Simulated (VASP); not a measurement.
# KCl (Fm-3m) in VASP: further runs, part 2 of 2

VASP 6.6.1. The steps go on from the part before.

## 3. Relaxation of cell and atoms, PBE

This run uses another cell than the first one, of 35.76 Å³/atom, 1.099 times its volume.

Contents of INCAR:

```
  ALGO = Normal
  EDIFF = 1E-7
  EDIFFG = -0.01
  ENCUT = 500
  GGA = PE
  GGA_COMPAT = F
  IBRION = 2
  ISIF = 3
  ISMEAR = 0
  LASPH = T
  LCHARG = F
  LREAL = F
  LWAVE = F
  NELM = 120
  NELMIN = 4
  NSW = 80
  PREC = Accurate
  SIGMA = 0.02
```

Contents of KPOINTS:

```
k-points
0
Gamma
  6 6 6
```

Contents of POSCAR:

```
KCl
1.0
    0.0000000000      3.2944866229      3.2944866229
    3.2944866229      0.0000000000      3.2944866229
    3.2944866229      3.2944866229      0.0000000000
K Cl
1 1
Direct
    0.0000000000      0.0000000000      0.0000000000
    0.5000000000      0.5000000000      0.5000000000
```

Potentials or basis: VASP PAW PBE potentials, release 64 (K_sv, Cl).

Run with:

```sh
cat potpaw_PBE.64/K_sv/POTCAR potpaw_PBE.64/Cl/POTCAR > POTCAR
mpirun -np 1 vasp_std > vasp.out
```

OUTCAR:

```text
EDIFF = 1E-7
   EDIFFG = -0.01
   ENCUT = 500
   GGA = PE
   IBRION = 2
   ISIF = 3
   ISMEAR = 0
   LASPH = T
   LREAL = F
   NELM = 120
   NELMIN = 4
   NSW = 80
   PREC = Accurate

 ion  position               nearest neighbor table
   1  0.000  0.000  0.000-
   2  0.500  0.500  0.500-

  LATTYP: Found a face centered cubic cell.
 ALAT       =     6.5889732458

  Lattice vectors:

 A1 = (   0.0000000000,   3.2944866229,   3.2944866229)
 A2 = (   3.2944866229,   0.0000000000,   3.2944866229)
 A3 = (   3.2944866229,   3.2944866229,   0.0000000000)

Analysis of symmetry for initial positions (statically):
=====================================================================
 Subroutine PRICEL returns:
 Original cell was already a primitive cell.

 Routine SETGRP: Setting up the symmetry group for a
 face centered cubic supercell.

 Subroutine GETGRP returns: Found 48 space group operations
 (whereof 48 operations were pure point group operations)
 out of a pool of 48 trial point group operations.

The static configuration has the point symmetry O_h .

Analysis of symmetry for dynamics (positions and initial velocities):
=====================================================================
 Subroutine PRICEL returns:
 Original cell was already a primitive cell.

 Routine SETGRP: Setting up the symmetry group for a
 face centered cubic supercell.

 Subroutine GETGRP returns: Found 48 space group operations
 (whereof 48 operations were pure point group operations)
 out of a pool of 48 trial point group operations.

The dynamic configuration has the point symmetry O_h .

 Subroutine INISYM returns: Found 48 space group operations
 (whereof 48 operations are pure point group operations),
 and found     1 'primitive' translations

----------------------------------------------------------------------------------------

                                     Primitive cell

  volume of cell :      71.5144

[... 93 lines left out ...]
   EFERMI =   0.00;   METHOD = LEGACY
   ISMEAR =     0;   SIGMA  =   0.02  broadening in eV -4-tet -1-fermi 0-gaus
   EFERMI_NEDOS =   21; number of points for ismear=-14 and -15
   IALGO  =     38    algorithm
   IMIX   =      4    mixing-type and parameters
     AMIX     =   0.40;   BMIX     =  1.00
     AMIX_MAG =   1.60;   BMIX_MAG =  1.00
  volume/ion in A,a.u.               =      35.76       241.30
  Fermi-wavevector in a.u.,A,eV,Ry     =   0.993841  1.878088 13.438756  0.987721
  Thomas-Fermi vector in A             =   2.125751
   LORBIT       =      0    0 simple, 1 ext, 2 COOP (PROOUT), +10 PAW based schemes
   GGA     = PE    functional components
   LHFCALC =     F    Hartree Fock is set to
   AEXX    =    0.0000 exact exchange contribution
   IVDW    =     0    specifies the selected vdW correction
   LEPSILON=     F    determine dielectric tensor
   LRPA    =     F    only Hartree local field effects (RPA)
 conjugate gradient relaxation of ions
 non-spin polarized calculation
 Gauss-broadening in eV      SIGMA  =   0.02
  energy-cutoff  :      500.00
  volume of cell :       71.51
 maximum number of plane-waves:      1837
 NGX is ok and might be reduce to    36
   NGX = 17   NGY = 17   NGZ = 17

--------------------------------------- Ionic step        1  -------------------------------------------

 number of electron      16.0000001 magnetization

 Free energy of the ion-electron system (eV)
  ---------------------------------------------------
  ext. energy  EPLUGINS =         0.00000000
  ---------------------------------------------------
  free energy    TOTEN  =        -6.78497403 eV

  energy without entropy =       -6.78497403  energy(sigma->0) =       -6.78497403

------------------------ aborting loop because EDIFF is reached ----------------------------------------

  FORCE on cell =-STRESS in cart. coord.  units (eV):
  Direction    XX          YY          ZZ          XY          YZ          ZX
  --------------------------------------------------------------------------------------
  -------------------------------------------------------------------------------------
  Total       -0.5578140     -0.5578140     -0.5578140      0.0000000      0.0000000      0.0000000
  in kB      -12.4970279    -12.4970279    -12.4970279      0.0000000      0.0000000      0.0000000
  external PRESSURE =     -12.4970279 kB  Pullay stress =       0.0000000 kB
[... 95 lines left out ...]
--------------------------------------- Ionic step        4  -------------------------------------------

 number of electron      15.9999998 magnetization

 Free energy of the ion-electron system (eV)
  ---------------------------------------------------
  ext. energy  EPLUGINS =         0.00000000
  ---------------------------------------------------
  free energy    TOTEN  =        -6.81258546 eV

  energy without entropy =       -6.81258546  energy(sigma->0) =       -6.81258546

 E-fermi :  -1.8064     XC(G=0):  -7.3661

 val. band max:       -2.0064484070   @ k =   0.0000   0.0000   0.0000
 cond. band min:       3.0367016706   @ k =   0.0000   0.0000   0.0000
 fundamental gap:      5.0431500777
 Fermi energy:        -1.8063641020

 k-point     1 :       0.0000    0.0000    0.0000
  band No.  band energies     occupation
      1     -29.3108      2.00000
      2     -14.0777      2.00000
      3     -12.7708      2.00000
      4     -12.7708      2.00000
      5     -12.7708      2.00000
      6      -2.0064      2.00000
      7      -2.0064      2.00000
      8      -2.0064      2.00000
      9       3.0367      0.00000
     10       6.3467      0.00000
     11       6.3467      0.00000
     12       6.3467      0.00000
[... 252 lines left out ...]
  FREE ENERGIE OF THE ION-ELECTRON SYSTEM (eV)
  ---------------------------------------------------
  free  energy   TOTEN  =        -6.8125854634 eV

  energy  without entropy=       -6.8125854634  energy(sigma->0) =       -6.81258546

 reached required accuracy - stopping structural energy minimisation
```

OSZICAR:

```text
N       E                     dE             d eps       ncg     rms          rms(c)
DAV:   1     0.104073450177E+03    0.10407E+03   -0.69896E+03   384   0.114E+03
DAV:   2    -0.519301567375E+00   -0.10459E+03   -0.97863E+02   524   0.269E+02
DAV:   3    -0.685395420388E+01   -0.63347E+01   -0.63010E+01   480   0.623E+01
[... 43 lines left out ...]
DAV:   5    -0.681258589456E+01   -0.25024E-04   -0.78526E-05   692   0.483E-02    0.988E-03
DAV:   6    -0.681258440046E+01    0.14941E-05   -0.29946E-06   640   0.170E-02    0.447E-03
DAV:   7    -0.681258600421E+01   -0.16038E-05   -0.81981E-07   520   0.696E-03    0.256E-03
DAV:   8    -0.681258552077E+01    0.48344E-06   -0.79114E-08   320   0.291E-03    0.278E-04
DAV:   9    -0.681258546344E+01    0.57328E-07   -0.12482E-08   240   0.116E-03
   4 F= -.68125855E+01 E0= -.68125855E+01  d E =-.276114E-01
```

Run time: 46 s. Hardware: 1 thread of Intel Xeon Platinum 8488C (Sapphire Rapids), shared host; peak memory 0.22 GiB.

What came out:

```yaml
Free_energy: -6.8126 eV
Relaxed_volume: 32.51 Å³/atom
Relaxed_cell: a = 4.514 Å, b = 4.514 Å, c = 4.514 Å, α = 60.00°, β = 60.00°, γ = 60.00°
Space_group_after_relaxing_to_0.05_Å: Fm-3m (No. 225)
Energy_gained_by_relaxing: 13.8 meV/atom
Ionic_steps: 4
Pressure_after_relaxing: 0.0 GPa
Band_gap_on_the_k_mesh: 5.04 eV, direct
```

The path:
```
step  energy change (eV)  largest force (eV/Å)  pressure (GPa)  volume (Å³)
   1              0.0000                0.0000           -1.25        71.51
   2             -0.0183                0.0000           -0.79        68.67
   3             -0.0275                0.0000           -0.10        65.45
   4             -0.0276                0.0000            0.01        65.02
```

Final structure:
```
K Cl
1.0
     0.00000    3.19159    3.19159
     3.19159    0.00000    3.19159
     3.19159    3.19159    0.00000
K Cl
1 1
Cartesian
  3.1916 3.1916 6.3832
  3.1916 3.1916 3.1916
```

Levels at points of the mesh, in eV from the valence-band top:
```
           k point  band 4  band 5  band 6  band 7  band 8  band 9  band 10  band 11  band 12
(0.00, 0.00, 0.00)  -10.76  -10.76    0.00    0.00    0.00    5.04     8.35     8.35     8.35
(0.50, 0.00, 0.00)  -10.77  -10.55   -0.98   -0.29   -0.29    7.47     8.43    10.38    10.38
(0.50, 0.50, 0.00)  -10.81  -10.81   -0.63   -0.21   -0.21    6.56     8.15     9.82    10.15
```

PBE gaps usually lie below the measured ones, often by a third to a half.
